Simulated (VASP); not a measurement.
Input of a VASP 6.6.1 run:

Contents of INCAR:

```
ALGO     = Normal         # electronic algorithm
EDIFF    = 1E-6           # SCF threshold, eV
ENCUT    = 500            # plane-wave cutoff, eV
GGA      = PE             # functional
GGA_COMPAT= F            
ISIF     = 2              # what is computed and relaxed
ISMEAR   = 0              # smearing method
LASPH    = T              # aspherical terms in the spheres
LCHARG   = T              # write CHGCAR
LELF     = T              # ELF
LREAL    = F              # projectors in reciprocal space
LVHAR    = T            
LWAVE    = F              # write WAVECAR
NBANDS   = 37             # bands
NELM     = 120            # most SCF steps
PREC     = Accurate       # precision mode
SIGMA    = 0.15           # smearing width, eV
```

KPOINTS

```
k-points
0
Gamma
  3 3 2
```

The input POSCAR:

```
SbAu3S3
1.0
    4.8187234375      0.0000000028      0.0000000000
   -2.4093617212      4.1731369093      0.0000000000
    0.0000000000      0.0000000000      7.7770236657
Sb S Au
1 3 3
Direct
    0.3333333333      0.6666666667      0.0000000000
    0.3333333333      0.6666666667      0.3197633676
    0.3333333333      0.6666666667      0.6802366324
    0.6666666667      0.3333333333      0.0000000000
    0.0000000000      0.0000000000      0.0000000000
    0.6666666667      0.3333333333      0.5000000000
    0.0000000000      0.0000000000      0.5000000000
```

Potentials or basis: VASP PAW PBE potentials, release 64 (Sb, S, Au).

Command:

```sh
$ cat potpaw_PBE.64/Sb/POTCAR potpaw_PBE.64/S/POTCAR potpaw_PBE.64/Au/POTCAR > POTCAR
$ mpirun -np 1 vasp_std > vasp.out
```

What does it give for the largest force?

0.073 eV/Å.

Predict the pressure.

-0.3 GPa.

What does it give for the band gap on the k mesh?

Zero (bands 28 and 29 overlap by 1.21 eV).

Stress tensor (GPa, compression positive):
```
-0.63  0.00  0.00
 0.00 -0.63  0.00
 0.00  0.00  0.38
```

Caveat: the k points lie up to 0.50 Å⁻¹ apart, too coarse for converged energies and pressures of a metal; spin-orbit coupling is left out, which moves the levels of the heavy elements.

Timing: the PBE single point behind this (7 atoms in its input) took 34 s on one MPI rank of Intel Xeon 8481C. The host was shared with other jobs.
